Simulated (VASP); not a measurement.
**Hf: single point with PBEsol**

The system is Hf.

```
Hf
1.0
    -2.18389    2.18389    2.18389
     2.18389   -2.18389    2.18389
     2.18389    2.18389   -2.18389
Hf
1
Direct
  0.00000 0.00000 0.00000
```

This isn't the form of Hf at room conditions, which is hcp.

```json
{"Program": "VASP 6.6.1", "Task": "single point", "Functional": "PBEsol", "Potentials or basis": "VASP PAW PBE potentials, release 64 (Hf_pv)", "Cutoff": "400 eV", "k mesh": "11 × 11 × 11", "Occupations": "gaussian, width 0.0357 eV", "Spin": "no spin polarisation", "Dipole correction": "no", "k mesh for the DOS": "17 × 17 × 17", "Occupations for the DOS": "tetrahedron", "Further INCAR settings": "ALGO = Normal; EDIFF = 1e-06; NBANDS = 11"}
```

- Valence electrons inside the program's atomic spheres: Hf 7.62

Levels at points of the mesh, in eV from the Fermi level:
```
           k point  band 1  band 2  band 3  band 4  band 5  band 6  band 7  band 8  band 9  band 10
(0.00, 0.00, 0.00)  -32.05  -32.05  -32.05   -5.07    0.76    0.76    0.76    2.09    2.09    10.54
```

Run time: 36 s on 1 thread of Intel Xeon 8481C, on a shared host, peak memory 0.18 GiB.

Caveat: spin-orbit coupling is left out, which moves the levels of the heavy elements.
